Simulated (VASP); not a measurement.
Write the native input for VASP 6.6.1 that does the following.

- Task: relaxation of cell and atoms
- Functional: PBE
- Potentials or basis: VASP PAW PBE potentials, release 64 (Hf_pv, Cl, F)
- Cutoff: 600 eV
- k mesh: 8 × 8 × 8
- Occupations: gaussian, width 0.1 eV
- Spin: no spin polarisation
- Dipole correction: no
- Further INCAR settings: ALGO = Normal; EDIFF = 1e-06; IBRION = 2; EDIFFG = -0.01; NSW = 100; ISIF = 3

The structure of HfCl4F lies in POSCAR:

```
HfCl4F
1.0
    0.0000000000      4.5188316079      4.5188316079
    4.5188316079      0.0000000000      4.5188316079
    4.5188316079      4.5188316079      0.0000000000
Hf Cl F
1 4 1
Direct
    0.0000000000      0.0000000000      0.0000000000
    0.6414934779      0.6414934779      0.0755195664
    0.6414934779      0.0755195664      0.6414934779
    0.0755195664      0.6414934779      0.6414934779
    0.6414934779      0.6414934779      0.6414934779
    0.5000000000      0.5000000000      0.5000000000
```

The cell was generated, and may not be a known phase.

One way to write it, as run:

INCAR

```
ALGO = Normal
EDIFF = 1E-6
EDIFFG = -0.01
ENCUT = 600
GGA = PE
IBRION = 2
ISIF = 3
ISMEAR = 0
LASPH = True
LCHARG = False
LREAL = False
LWAVE = False
NELM = 80
NSW = 100
PREC = Accurate
SIGMA = 0.1
```

KPOINTS

```
k-points
0
Gamma
  8 8 8
```

Potentials or basis: VASP PAW PBE potentials, release 64 (Hf_pv, Cl, F).

Launch:

```sh
$ cat potpaw_PBE.64/Hf_pv/POTCAR potpaw_PBE.64/Cl/POTCAR potpaw_PBE.64/F/POTCAR > POTCAR
$ mpirun -np 1 vasp_std > vasp.out
```

It gave:

```yaml
Relaxed_volume: 31.09 Å³/atom
Relaxed_cell: a = 6.414 Å, b = 6.414 Å, c = 6.414 Å, α = 60.00°, β = 60.00°, γ = 60.00°
Space_group_after_relaxing_to_0.1_Å: F-43m (No. 216)
Energy_gained_by_relaxing: 0.3 meV/atom
Ionic_steps: 3
Pressure_after_relaxing: 0.0 GPa
Largest_force_after_relaxing: 0.004 eV/Å
Band_gap_on_the_k_mesh: zero (an odd number of electrons rules out a gap without spin polarisation)
```

Caveat: spin-orbit coupling is left out, which moves the levels of the heavy elements; an odd number of electrons without spin polarisation forces a metal; a magnetic or distorted state may lie lower.

It took 32 min on 1 thread of Intel Xeon 8259CL, on a shared host, peak memory 0.52 GiB.
